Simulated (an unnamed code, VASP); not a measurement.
**One calculation of Nb, two programs**

```
Nb
1.0
    -1.66395    1.66395    1.66395
     1.66395   -1.66395    1.66395
     1.66395    1.66395   -1.66395
Nb
1
Cartesian
  0.0000 0.0000 0.0000
```

Alike in both runs: functional PBEsol; k mesh 6 × 6 × 6; occupations fermi-dirac, width 0.05 eV; no spin polarisation.

```csv
,VASP,unnamed code
version,VASP 6.6.1,unnamed code
potentials or method,"VASP PAW PBE potentials, release 64 (Nb_sv)",unnamed-code PAW
plane-wave cutoff (eV),500,420
valence electrons in the cell,13,13
task,single point,projected density of states
```

```tsv
	VASP	unnamed code	unnamed code less VASP
gap on the k mesh at the Fermi level (eV)	none	none	-
pressure (GPa)	-11.4	-11.1	+0.30
```

VASP's potentials were made for PBE, not for PBEsol. A gap of «none» marks a metal or a gap that the smearing closes. The functional is the same, so the differences come from potentials, cutoffs and numerics.

The k mesh is coarse, so the values compare programs but aren't converged.

Time and hardware:

- unnamed code: 0.57 s of wall time on 2 threads of an Arm Neoverse V1, started by `dft run input.yaml --threads 2 --pin off --max-ram 5632MiB --backend cpu --events-out ev --progress --plain --runs-dir out`.

Each run was timed once on a shared host, so it is rough. A run may also have computed things that aren't shown. The unnamed code was a development build. These times show the scale of the cost.
